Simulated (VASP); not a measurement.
# TiSi (CsCl type) (Pm-3m) in VASP: further runs

TiSi (CsCl type) is run at these levels: PBE; tasks: single point, relaxation of cell and atoms.

All numbers are computed with VASP 6.6.1; they aren't measurements. Logs are shortened: lines on timing, memory, paths and dates and some standing lists are left out, and cuts for length are marked.

## 1. The cell of the first run

The structure is cubic, space group Pm-3m (No. 221). Conventional cell: a = 3.114 Å, b = 3.114 Å, c = 3.114 Å, α = 90.00°, β = 90.00°, γ = 90.00°. Within 3.6 Å of Ti (site symmetry m-3m) lie 8 Si at 2.70 Å and 6 Ti at 3.11 Å. Si (site symmetry m-3m) has 8 Ti at 2.70 Å and 6 Si at 3.11 Å within 3.6 Å.

## 2. Single point, PBE

INCAR

```
SYSTEM = TiSi
  ALGO = Normal
  EDIFF = 1E-6
  ENCUT = 500
  GGA = PE
  GGA_COMPAT = .FALSE.
  ISIF = 2
  ISMEAR = -1
  LASPH = .TRUE.
  LCHARG = .FALSE.
  LREAL = .FALSE.
  LWAVE = .FALSE.
  NBANDS = 15
  NELM = 120
  PREC = Accurate
  SIGMA = 0.05
```

KPOINTS

```
k-points
0
G
  14 14 14
  0 0 0
```

POSCAR

```
TiSi
1.0
    3.1142321908      0.0000000000      0.0000000000
    0.0000000000      3.1142321908      0.0000000000
    0.0000000000      0.0000000000      3.1142321908
Ti Si
1 1
Direct
    0.0000000000      0.0000000000      0.0000000000
    0.5000000000      0.5000000000      0.5000000000
```

Potentials or basis: VASP PAW PBE potentials, release 64 (Ti_sv, Si).

Started as:

```
> cat potpaw_PBE.64/Ti_sv/POTCAR potpaw_PBE.64/Si/POTCAR > POTCAR
> mpirun -np 1 vasp_std > vasp.out
```

OUTCAR:

```text
SYSTEM = TiSi
   EDIFF = 1E-6
   ENCUT = 500
   GGA = PE
   ISIF = 2
   ISMEAR = -1
   LASPH = .TRUE.
   LREAL = .FALSE.
   NELM = 120
   PREC = Accurate

 ion  position               nearest neighbor table
   1  0.000  0.000  0.000-   2 2.70   2 2.70   2 2.70   2 2.70   2 2.70   2 2.70   2 2.70   2 2.70

   2  0.500  0.500  0.500-   1 2.70   1 2.70   1 2.70   1 2.70   1 2.70   1 2.70   1 2.70   1 2.70

  LATTYP: Found a simple cubic cell.
 ALAT       =     3.1142321908

  Lattice vectors:

 A1 = (   3.1142321908,   0.0000000000,   0.0000000000)
 A2 = (   0.0000000000,   3.1142321908,   0.0000000000)
 A3 = (   0.0000000000,   0.0000000000,   3.1142321908)

Analysis of symmetry for initial positions (statically):
=====================================================================
 Subroutine PRICEL returns:
 Original cell was already a primitive cell.

 Routine SETGRP: Setting up the symmetry group for a
 simple cubic supercell.

 Subroutine GETGRP returns: Found 48 space group operations
 (whereof 48 operations were pure point group operations)
 out of a pool of 48 trial point group operations.

The static configuration has the point symmetry O_h .

Analysis of symmetry for dynamics (positions and initial velocities):
=====================================================================
 Subroutine PRICEL returns:
 Original cell was already a primitive cell.

 Routine SETGRP: Setting up the symmetry group for a
 simple cubic supercell.

 Subroutine GETGRP returns: Found 48 space group operations
 (whereof 48 operations were pure point group operations)
 out of a pool of 48 trial point group operations.

The dynamic configuration has the point symmetry O_h .

 Subroutine INISYM returns: Found 48 space group operations
 (whereof 48 operations are pure point group operations),
 and found     1 'primitive' translations

----------------------------------------------------------------------------------------

                                     Primitive cell

  volume of cell :      30.2032

  direct lattice vectors                    reciprocal lattice vectors
     3.114232191  0.000000000  0.000000000     0.321106436  0.000000000  0.000000000
     0.000000000  3.114232191  0.000000000     0.000000000  0.321106436  0.000000000
     0.000000000  0.000000000  3.114232191     0.000000000  0.000000000  0.321106436

  length of vectors
     3.114232191  3.114232191  3.114232191     0.321106436  0.321106436  0.321106436

  position of ions in fractional coordinates (direct lattice)
     0.000000000  0.000000000  0.000000000
     0.500000000  0.500000000  0.500000000

  ion indices of the primitive-cell ions
   primitive index   ion index
                 1           1
                 2           2

----------------------------------------------------------------------------------------

 KPOINTS: k-points

Automatic generation of k-mesh.
 Grid dimensions read from file:
 generate k-points for:   14   14   14

 Generating k-lattice:

  Cartesian coordinates                     Fractional coordinates (reciprocal lattice)
     0.022936174  0.000000000  0.000000000     0.071428571  0.000000000  0.000000000
     0.000000000  0.022936174  0.000000000     0.000000000  0.071428571  0.000000000
     0.000000000  0.000000000  0.022936174     0.000000000  0.000000000  0.071428571

  Length of vectors
     0.022936174  0.022936174  0.022936174

  Shift w.r.t. Gamma in fractional coordinates (k-lattice)
     0.000000000  0.000000000  0.000000000

 Subroutine IBZKPT returns following result:
 ===========================================

 Found    120 irreducible k-points:

 Following reciprocal coordinates:
            Coordinates               Weight
  0.000000  0.000000  0.000000      1.000000
  0.071429  0.000000  0.000000      6.000000
  0.142857  0.000000  0.000000      6.000000
  0.214286  0.000000  0.000000      6.000000
  0.285714  0.000000  0.000000      6.000000
  0.357143  0.000000  0.000000      6.000000
[... 16 lines left out ...]
  0.285714  0.214286  0.000000     24.000000
  0.357143  0.214286  0.000000     24.000000
 [... further k-points ...]
   k-points           NKPTS =    120   k-points in BZ     NKDIM =    120   number of bands    NBANDS=     15
   number of dos      NEDOS =    301   number of ions     NIONS =      2
   total plane-waves  NPLWV =  13824
   dimension x,y,z NGX =    24 NGY =   24 NGZ =   24
   dimension x,y,z NGXF=    48 NGYF=   48 NGZF=   48
   ions per type =               1   1
   NGX,Y,Z   is equivalent  to a cutoff of  12.81, 12.81, 12.81 a.u.
   NGXF,Y,Z  is equivalent  to a cutoff of  25.62, 25.62, 25.62 a.u.
 SYSTEM =  TiSi
   PREC   = accura    normal or accurate (medium, high low for compatibility)
   ISTART =      0    job   : 0-new  1-cont  2-samecut
   ICHARG =      2    charge: 1-file 2-atom 10-const
   ISPIN  =      1    spin polarized calculation?
   LNONCOLLINEAR =      F non collinear calculations
   LSORBIT =      F    spin-orbit coupling
   LASPH  =      T    aspherical Exc in radial PAW
   ENCUT  =  500.0 eV  36.75 Ry    6.06 a.u.   5.68  5.68  5.68*2*pi/ulx,y,z
   NELM   =    120;   NELMIN=  2; NELMDL= -5     # of ELM steps
   EDIFF  = 0.1E-05   stopping-criterion for ELM
   LREAL  =      F    real-space projection
   EDIFFG = 0.1E-04   stopping-criterion for IOM
   NSW    =      0    number of steps for IOM
   IBRION =     -1    ionic relax: 0-MD 1-quasi-New 2-CG
   NFREE  =      0    steps in history (QN), initial steepest desc. (CG)
   ISIF   =      2    stress and relaxation
   ISYM   =      2    0-nonsym 1-usesym 2-fastsym
   POTIM  = 0.5000    time-step for ionic-motion
   TEBEG  =    0.0;   TEEND  =   0.0 temperature during run
   PSTRESS=    0.0 pullay stress
   NELECT =      16.0000    total number of electrons
   NUPDOWN=      -1.0000    fix difference up-down
   EMIN   =  10.00;   EMAX   =-10.00  energy-range for DOS
   EFERMI =   0.00;   METHOD = LEGACY
   ISMEAR =    -1;   SIGMA  =   0.05  broadening in eV -4-tet -1-fermi 0-gaus
   EFERMI_NEDOS =   21; number of points for ismear=-14 and -15
   IALGO  =     38    algorithm
   IMIX   =      4    mixing-type and parameters
     AMIX     =   0.40;   BMIX     =  1.00
     AMIX_MAG =   1.60;   BMIX_MAG =  1.00
  volume/ion in A,a.u.               =      15.10       101.91
  Fermi-wavevector in a.u.,A,eV,Ry     =   1.324638  2.503203 23.873674  1.754666
  Thomas-Fermi vector in A             =   2.454158
   LORBIT       =      0    0 simple, 1 ext, 2 COOP (PROOUT), +10 PAW based schemes
   GGA     = PE    functional components
   LHFCALC =     F    Hartree Fock is set to
   AEXX    =    0.0000 exact exchange contribution
   IVDW    =     0    specifies the selected vdW correction
   LEPSILON=     F    determine dielectric tensor
   LRPA    =     F    only Hartree local field effects (RPA)
 non-spin polarized calculation
  energy-cutoff  :      500.00
  volume of cell :       30.20
 maximum number of plane-waves:       784
 NGX is ok and might be reduce to    24
   NGX = 11   NGY = 11   NGZ = 11

 number of electron      15.9999998 magnetization

 Free energy of the ion-electron system (eV)
  ---------------------------------------------------
  ext. energy  EPLUGINS =         0.00000000
  ---------------------------------------------------
  free energy    TOTEN  =       -13.81228435 eV

  energy without entropy =      -13.78680023  energy(sigma->0) =      -13.79954229

 E-fermi :   9.7036     XC(G=0): -11.5936

 val. band max:        9.7022797318   @ k =   0.5000   0.2143   0.0000
 cond. band min:       9.7149975259   @ k =   0.2143   0.2143   0.0000
 fundamental gap:      0.0127177941
 Fermi energy:         9.7036229667

 k-point     1 :       0.0000    0.0000    0.0000
  band No.  band energies     occupation
      1     -46.9956      2.00000
      2     -23.1864      2.00000
      3     -23.1864      2.00000
      4     -23.1864      2.00000
      5      -1.5676      2.00000
      6       8.1660      2.00000
      7       8.1660      2.00000
      8      11.7102      0.00000
      9      11.7102      0.00000
     10      11.7102      0.00000
     11      12.1709      0.00000
     12      12.1709      0.00000
     13      12.1709      0.00000
     14      18.3914      0.00000
     15      18.3914      0.00000

 k-point     2 :       0.0714    0.0000    0.0000
  band No.  band energies     occupation
      1     -46.9947      2.00000
      2     -23.1973      2.00000
      3     -23.1855      2.00000
      4     -23.1855      2.00000
      5      -1.4872      2.00000
      6       8.0470      2.00000
      7       8.2080      2.00000
      8      11.2757      0.00000
      9      11.2757      0.00000
     10      11.7226      0.00000
     11      11.9810      0.00000
     12      12.6599      0.00000
     13      12.6599      0.00000
     14      18.2644      0.00000
     15      18.5866      0.00000

 k-point     3 :       0.1429    0.0000    0.0000
  band No.  band energies     occupation
      1     -46.9920      2.00000
      2     -23.2278      2.00000
      3     -23.1827      2.00000
      4     -23.1827      2.00000
      5      -1.2489      2.00000
      6       7.6258      2.00000
      7       8.3298      2.00000
      8      10.7342      0.00000
      9      10.7342      0.00000
     10      11.6983      0.00000
     11      11.7576      0.00000
     12      13.3683      0.00000
     13      13.3683      0.00000
     14      17.9075      0.00000
     15      18.7710      0.00000
[... 343 lines left out ...]
 k-point    23 :       0.2857    0.2143    0.0000
  band No.  band energies     occupation
      1     -46.9762      2.00000
      2     -23.3088      2.00000
      3     -23.2556      2.00000
      4     -23.1668      2.00000
      5       0.2498      2.00000
      6       6.3041      2.00000
      7       7.5032      2.00000
      8       9.6628      1.38682
      9      10.0672      0.00139
     10      11.1449      0.00000
     11      12.3947      0.00000
     12      13.5005      0.00000
     13      15.6320      0.00000
     14      17.3401      0.00000
     15      19.3842      0.00000

 k-point    24 :       0.3571    0.2143    0.0000
  band No.  band energies     occupation
      1     -46.9724      2.00000
      2     -23.3506      2.00000
      3     -23.2507      2.00000
      4     -23.1629      2.00000
      5       0.7920      2.00000
      6       5.3624      2.00000
      7       7.7664      2.00000
      8       9.5496      1.91219
      9       9.8848      0.05200
     10      11.1909      0.00000
     11      12.5260      0.00000
     12      13.9283      0.00000
     13      16.0202      0.00000
     14      16.9021      0.00000
     15      18.5979      0.00000

 [... further k-points ...]

------------------------ aborting loop because EDIFF is reached ----------------------------------------

  FORCE on cell =-STRESS in cart. coord.  units (eV):
  Direction    XX          YY          ZZ          XY          YZ          ZX
  --------------------------------------------------------------------------------------
  -------------------------------------------------------------------------------------
  Total       -0.0206345     -0.0206345     -0.0206345     -0.0000000      0.0000000      0.0000000
  in kB       -1.0945914     -1.0945914     -1.0945914     -0.0000000      0.0000000      0.0000000
  external PRESSURE =      -1.0945914 kB  Pullay stress =       0.0000000 kB

 VOLUME and BASIS-vectors are now :
 -----------------------------------------------------------------------------
  energy-cutoff  :      500.00
  volume of cell :       30.20
      direct lattice vectors                 reciprocal lattice vectors
     3.114232191  0.000000000  0.000000000     0.321106436  0.000000000  0.000000000
     0.000000000  3.114232191  0.000000000     0.000000000  0.321106436  0.000000000
     0.000000000  0.000000000  3.114232191     0.000000000  0.000000000  0.321106436

 POSITION                                       TOTAL-FORCE (eV/Angst)
 -----------------------------------------------------------------------------------
      0.00000      0.00000      0.00000         0.000000      0.000000      0.000000
      1.55712      1.55712      1.55712         0.000000      0.000000      0.000000
 -----------------------------------------------------------------------------------
    total drift:                               -0.000000      0.000000      0.000000

  FREE ENERGIE OF THE ION-ELECTRON SYSTEM (eV)
  ---------------------------------------------------
  free  energy   TOTEN  =       -13.8122843531 eV

  energy  without entropy=      -13.7868002254  energy(sigma->0) =      -13.79954229
```

Run time: 27 s. Hardware: 1 thread of Intel Xeon (Emerald Rapids), shared host; peak memory 0.17 GiB.

Results:

| Quantity | Value |
| --- | --- |
| Free energy | -13.8123 eV |
| Pressure | -0.1 GPa |
| Band gap on the k mesh | zero (bands 8 and 9 overlap by 2.37 eV) |

Levels at points of the mesh, in eV from the Fermi level:
```tsv
k point	band 6	band 7	band 8	band 9	band 10	band 11
(0.00, 0.00, 0.00)	-1.54	-1.54	2.01	2.01	2.01	2.47
(0.50, 0.00, 0.00)	-6.20	-0.49	-0.36	-0.36	2.27	3.17
(0.50, 0.50, 0.00)	-3.43	-3.43	-1.52	0.76	0.76	3.06
(0.50, 0.50, 0.50)	-4.23	-4.23	-3.56	2.93	2.93	2.93
```

(Continued in part 2 of 2.)

The gap in the log of VASP goes by the Fermi energy; the results here count the filled bands.